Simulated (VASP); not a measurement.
# Sc2Ga3N3 (P4mm) in VASP: single point with PBE

Aim: the single point of Sc2Ga3N3 with PBE.

Everything below comes from runs of VASP 6.6.1. Logs are shortened: lines on timing, memory, paths and dates and some standing lists are left out, and cuts for length are marked.

**1. The cell of the first run**

Symmetry: P4mm, No. 99, tetragonal system. Conventional cell: a = 4.401 Å, b = 4.401 Å, c = 6.916 Å, α = 90.00°, β = 90.00°, γ = 90.00°. Sc (site symmetry 2mm) has 3 N at 2.01 to 2.20 Å within 2.7 Å. Within 2.7 Å of Ga (site symmetry 4mm) lie 5 N at 2.03 to 2.20 Å. Within 2.5 Å of Ga (site symmetry 2mm) lie 1 N at 1.90 Å. Within 2.5 Å of N (site symmetry 2mm) lie 3 Ga at 1.90 to 2.20 Å and 1 Sc at 2.01 Å. Within 2.7 Å of N (site symmetry 4mm) lie 1 Ga at 2.03 Å and 4 Sc at 2.20 Å.

The cell was generated, and may not be a known phase.

**2. Single point, PBE**

INCAR

```
SYSTEM = Sc2Ga3N3
PREC = Accurate
ENCUT = 600
EDIFF = 1E-6
ISMEAR = 0
SIGMA = 0.15
LREAL = .False.
LASPH = .True.
NELM = 120
ALGO = Normal
ISIF = 2
LWAVE = .False.
LCHARG = .True.
GGA = PE
LELF = .True.
LVHAR = .True.
NBANDS = 48
GGA_COMPAT = .False.
```

KPOINTS

```
Automatic mesh
0
Gamma
  3 3 2
  0 0 0
```

POSCAR

```
Sc2Ga3N3
1.0
    4.4014453575      0.0000000000      0.0000000000
    0.0000000000      4.4014453575      0.0000000000
    0.0000000000      0.0000000000      6.9162347264
Sc Ga N
2 3 3
Direct
    0.0000000000      0.5000000000      0.5219600327
    0.5000000000      0.0000000000      0.5219600327
    0.5000000000      0.5000000000      0.7968952381
    0.0000000000      0.5000000000      0.0871087286
    0.5000000000      0.0000000000      0.0871087286
    0.0000000000      0.5000000000      0.8125158173
    0.5000000000      0.0000000000      0.8125158173
    0.5000000000      0.5000000000      0.5040964545
```

Potentials or basis: VASP PAW PBE potentials, release 64 (Sc_sv, Ga_d, N).

Launch:

```console
$ cat potpaw_PBE.64/Sc_sv/POTCAR potpaw_PBE.64/Ga_d/POTCAR potpaw_PBE.64/N/POTCAR > POTCAR
$ mpirun -np 1 vasp_std > vasp.out
```

OUTCAR:

```text
SYSTEM = Sc2Ga3N3
   PREC = Accurate
   ENCUT = 600
   EDIFF = 1E-6
   ISMEAR = 0
   LREAL = .False.
   LASPH = .True.
   NELM = 120
   ISIF = 2
   GGA = PE

 ion  position               nearest neighbor table
   1  0.000  0.500  0.522-   6 2.01   8 2.20   8 2.20   3 2.91   3 2.91   4 3.01   2 3.11   2 3.11
                             2 3.11   2 3.11
   2  0.500  0.000  0.522-   7 2.01   8 2.20   8 2.20   3 2.91   3 2.91   5 3.01   1 3.11   1 3.11
                             1 3.11   1 3.11
   3  0.500  0.500  0.797-   8 2.03   7 2.20   6 2.20   7 2.20   6 2.20   2 2.91   2 2.91   1 2.91
                             1 2.91
   4  0.000  0.500  0.087-   6 1.90   1 3.01
   5  0.500  0.000  0.087-   7 1.90   2 3.01
   6  0.000  0.500  0.813-   4 1.90   1 2.01   3 2.20   3 2.20
   7  0.500  0.000  0.813-   5 1.90   2 2.01   3 2.20   3 2.20
   8  0.500  0.500  0.504-   3 2.03   2 2.20   1 2.20   2 2.20   1 2.20

  LATTYP: Found a simple tetragonal cell.
 ALAT       =     4.4014453575
 C/A-ratio  =     1.5713553537

  Lattice vectors:

 A1 = (   4.4014453575,   0.0000000000,   0.0000000000)
 A2 = (   0.0000000000,   4.4014453575,   0.0000000000)
 A3 = (   0.0000000000,   0.0000000000,   6.9162347264)

Analysis of symmetry for initial positions (statically):
=====================================================================
 Subroutine PRICEL returns:
 Original cell was already a primitive cell.

 Routine SETGRP: Setting up the symmetry group for a
 simple tetragonal supercell.

 Subroutine GETGRP returns: Found  8 space group operations
 (whereof  8 operations were pure point group operations)
 out of a pool of 16 trial point group operations.

The static configuration has the point symmetry C_4v.

Analysis of symmetry for dynamics (positions and initial velocities):
=====================================================================
 Subroutine PRICEL returns:
 Original cell was already a primitive cell.

 Routine SETGRP: Setting up the symmetry group for a
 simple tetragonal supercell.

 Subroutine GETGRP returns: Found  8 space group operations
 (whereof  8 operations were pure point group operations)
 out of a pool of 16 trial point group operations.

The dynamic configuration has the point symmetry C_4v.

 Subroutine INISYM returns: Found  8 space group operations
 (whereof  8 operations are pure point group operations),
 and found     1 'primitive' translations

[... 86 lines left out ...]
   NELM   =    120;   NELMIN=  2; NELMDL= -5     # of ELM steps
   EDIFF  = 0.1E-05   stopping-criterion for ELM
   LREAL  =      F    real-space projection
[... 7 lines left out ...]
   TEBEG  =    0.0;   TEEND  =   0.0 temperature during run
   PSTRESS=    0.0 pullay stress
   NELECT =      76.0000    total number of electrons
   NUPDOWN=      -1.0000    fix difference up-down
   EMIN   =  10.00;   EMAX   =-10.00  energy-range for DOS
   EFERMI =   0.00;   METHOD = LEGACY
   ISMEAR =     0;   SIGMA  =   0.15  broadening in eV -4-tet -1-fermi 0-gaus
   EFERMI_NEDOS =   21; number of points for ismear=-14 and -15
   IALGO  =     38    algorithm
   IMIX   =      4    mixing-type and parameters
     AMIX     =   0.40;   BMIX     =  1.00
     AMIX_MAG =   1.60;   BMIX_MAG =  1.00
  volume/ion in A,a.u.               =      16.75       113.02
  Fermi-wavevector in a.u.,A,eV,Ry     =   1.355166  2.560893 24.986767  1.836476
  Thomas-Fermi vector in A             =   2.482277
   LORBIT       =      0    0 simple, 1 ext, 2 COOP (PROOUT), +10 PAW based schemes
   GGA     = PE    functional components
   LHFCALC =     F    Hartree Fock is set to
   AEXX    =    0.0000 exact exchange contribution
   IVDW    =     0    specifies the selected vdW correction
   LEPSILON=     F    determine dielectric tensor
   LRPA    =     F    only Hartree local field effects (RPA)
 non-spin polarized calculation
 Gauss-broadening in eV      SIGMA  =   0.15
  energy-cutoff  :      600.00
  volume of cell :      133.99
 maximum number of plane-waves:      4496
 NGX is ok and might be reduce to    36

 number of electron      75.9999967 magnetization

 Free energy of the ion-electron system (eV)
  ---------------------------------------------------
  ext. energy  EPLUGINS =         0.00000000
  ---------------------------------------------------
  free energy    TOTEN  =       -47.50868024 eV

  energy without entropy =      -47.48894363  energy(sigma->0) =      -47.49881193

 E-fermi :   3.9184     XC(G=0): -10.2374

 val. band max:        3.8047402391   @ k =   0.3333   0.0000   0.5000
 cond. band min:       3.9313094082   @ k =   0.0000   0.0000   0.0000
 fundamental gap:      0.1265691691
 Fermi energy:         3.9183582479

 k-point     1 :       0.0000    0.0000    0.0000
  band No.  band energies     occupation
      1     -45.3450      2.00000
      2     -45.2692      2.00000
      3     -24.1890      2.00000
      4     -24.1890      2.00000
      5     -24.0042      2.00000
      6     -23.9214      2.00000
[... 295 lines left out ...]
     47       7.5961      0.00000
     48       7.7185      0.00000

------------------------ aborting loop because EDIFF is reached ----------------------------------------

  FORCE on cell =-STRESS in cart. coord.  units (eV):
  Direction    XX          YY          ZZ          XY          YZ          ZX
  --------------------------------------------------------------------------------------
  -------------------------------------------------------------------------------------
  Total        0.1004702      0.1004702      0.3266378      0.0000000      0.0000000      0.0000000
  in kB        1.2013996      1.2013996      3.9058604      0.0000000      0.0000000      0.0000000
  external PRESSURE =       2.1028865 kB  Pullay stress =       0.0000000 kB

 VOLUME and BASIS-vectors are now :
 -----------------------------------------------------------------------------
  energy-cutoff  :      600.00
  volume of cell :      133.99
      direct lattice vectors                 reciprocal lattice vectors
     4.401445358  0.000000000  0.000000000     0.227198095  0.000000000  0.000000000
     0.000000000  4.401445358  0.000000000     0.000000000  0.227198095  0.000000000
     0.000000000  0.000000000  6.916234726     0.000000000  0.000000000  0.144587343

 POSITION                                       TOTAL-FORCE (eV/Angst)
 -----------------------------------------------------------------------------------
      0.00000      2.20072      3.61000        -0.000000      0.000000     -0.046236
      2.20072      0.00000      3.61000        -0.000000      0.000000     -0.046236
      2.20072      2.20072      5.51151         0.000000      0.000000      0.011506
      0.00000      2.20072      0.60246        -0.000000     -0.000000      0.023548
      2.20072      0.00000      0.60246        -0.000000      0.000000      0.023548
      0.00000      2.20072      5.61955        -0.000000      0.000000      0.038085
      2.20072      0.00000      5.61955        -0.000000      0.000000      0.038085
      2.20072      2.20072      3.48645        -0.000000     -0.000000     -0.042301
 -----------------------------------------------------------------------------------
    total drift:                                0.000000      0.000000     -0.000293

  FREE ENERGIE OF THE ION-ELECTRON SYSTEM (eV)
  ---------------------------------------------------
  free  energy   TOTEN  =       -47.5086802432 eV

  energy  without entropy=      -47.4889436262  energy(sigma->0) =      -47.49881193
```

OSZICAR:

```text
N       E                     dE             d eps       ncg     rms          rms(c)
DAV:   1     0.116283655933E+04    0.11628E+04   -0.37328E+04   608   0.265E+03
DAV:   2     0.164274107033E+03   -0.99856E+03   -0.96862E+03   608   0.801E+02
DAV:   3    -0.362968902451E+02   -0.20057E+03   -0.19251E+03   752   0.278E+02
DAV:   4    -0.600159217360E+02   -0.23719E+02   -0.23361E+02   864   0.905E+01
DAV:   5    -0.608787240085E+02   -0.86280E+00   -0.84578E+00   944   0.191E+01    0.221E+01
DAV:   6    -0.493160307240E+02    0.11563E+02   -0.10371E+02  1032   0.581E+01    0.122E+01
DAV:   7    -0.478772211691E+02    0.14388E+01   -0.27236E+01   864   0.310E+01    0.695E+00
DAV:   8    -0.476529393311E+02    0.22428E+00   -0.22915E+00   744   0.109E+01    0.387E+00
DAV:   9    -0.475512936746E+02    0.10165E+00   -0.13314E+00   848   0.115E+01    0.170E+00
DAV:  10    -0.475196701866E+02    0.31623E-01   -0.23085E-01   800   0.413E+00    0.107E+00
DAV:  11    -0.475089938562E+02    0.10676E-01   -0.10091E-01   864   0.174E+00    0.438E-01
DAV:  12    -0.475084123928E+02    0.58146E-03   -0.14836E-02   920   0.169E+00    0.177E-01
DAV:  13    -0.475086389816E+02   -0.22659E-03   -0.42951E-03   896   0.426E-01    0.955E-02
DAV:  14    -0.475087095567E+02   -0.70575E-04   -0.64078E-04   816   0.387E-01    0.518E-02
DAV:  15    -0.475086919337E+02    0.17623E-04   -0.13452E-04   768   0.149E-01    0.320E-02
DAV:  16    -0.475086794185E+02    0.12515E-04   -0.11404E-04   784   0.580E-02    0.722E-03
DAV:  17    -0.475086803939E+02   -0.97547E-06   -0.19140E-05   680   0.348E-02    0.309E-03
DAV:  18    -0.475086802432E+02    0.15076E-06   -0.18251E-06   528   0.148E-02
   1 F= -.47508680E+02 E0= -.47498812E+02  d E =-.197366E-01
```

Wall time 65 s (1 thread of Intel Xeon 8481C, shared host); peak memory 0.27 GiB.

Results:

```yaml
Free_energy: -47.5087 eV
Pressure: 0.2 GPa
Largest_force: 0.046 eV/Å
Band_gap_on_the_k_mesh: 0.13 eV (least direct gap 0.39 eV)
```

Forces on the atoms (eV/Å):
```
Sc   0.000  0.000 -0.046
Sc   0.000  0.000 -0.046
Ga   0.000  0.000  0.012
Ga   0.000  0.000  0.024
Ga   0.000  0.000  0.024
N    0.000  0.000  0.038
N    0.000  0.000  0.038
N    0.000  0.000 -0.042
```

Stress tensor (GPa, compression positive):
```
0.12 0.00 0.00
0.00 0.12 0.00
0.00 0.00 0.39
```

Levels at points of the mesh, in eV from the valence-band top:
```
           k point  band 36  band 37  band 38  band 39  band 40  band 41
(0.00, 0.00, 0.00)    -0.80    -0.80    -0.34     0.13     0.27     0.46
(0.00, 0.00, 0.50)    -0.83    -0.83    -0.12     0.27     0.68     1.47
```

Caveat: the k points lie up to 0.48 Å⁻¹ apart. A k mesh can miss the band edges.
